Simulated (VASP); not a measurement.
PtSe: single point with PBE

PtSe, a sheet with vacuum:

```
CELL_PARAMETERS angstrom
4.00576 0.00000 0.00000
-2.00288 3.46909 0.00000
0.00000 0.00000 16.00000
ATOMIC_POSITIONS crystal
Pt 0.00000 0.00000 0.54073
Se 0.66667 0.33333 0.45927
```

The cell was generated, and may not be a known phase.

```
Program             : VASP 6.6.1
Task                : single point
Functional          : PBE
Potentials or basis : VASP PAW PBE potentials, release 64 (Pt, Se)
Cutoff              : 400 eV
k mesh              : 6 × 6 × 1
Occupations         : gaussian, width 0.1 eV
Spin                : collinear spin
Starting moments    : [1.0, 0.0] μB
```

```yaml
Largest_force: 3.084 eV/Å
Band_gap_on_the_k_mesh: zero (filled and empty bands overlap)
Net_moment: 0.00 μB per cell
Valence_electrons_inside_the_program's_atomic_spheres: Pt 8.85; Se 3.62
```

Forces in eV/Å, atoms in the order of the input:
```
Pt   0.000  0.000 -3.084
Se   0.000  0.000  3.084
```

Levels at points of the mesh, in eV from the Fermi level:
Spin up:
```tsv
k point	band 5	band 6	band 7	band 8	band 9	band 10	band 11	band 12
(0.00, 0.00, 0.00)	-1.99	-1.99	-1.51	0.85	0.85	1.01	3.75	4.61
(0.50, 0.00, 0.00)	-1.86	-1.72	-1.64	-1.02	0.12	1.80	4.69	6.17
```
Spin down:
| k point | band 4 | band 5 | band 6 | band 7 | band 8 | band 9 | band 10 | band 11 | band 12 | band 13 |
| --- | --- | --- | --- | --- | --- | --- | --- | --- | --- | --- |
| (0.00, 0.00, 0.00) | -3.71 | -1.99 | -1.99 | -1.51 | 0.85 | 0.85 | 1.01 | 3.75 | 4.61 | 5.27 |
| (0.50, 0.00, 0.00) | -3.26 | -1.86 | -1.72 | -1.64 | -1.02 | 0.12 | 1.80 | 4.69 | 6.17 | 6.99 |

Wall time 90 s on 1 thread of Intel(R) Xeon(R) Processor (Emerald Rapids), with other jobs on the host, peak memory 0.35 GiB.

Caveat: spin-orbit coupling is left out, which moves the levels of the heavy elements.
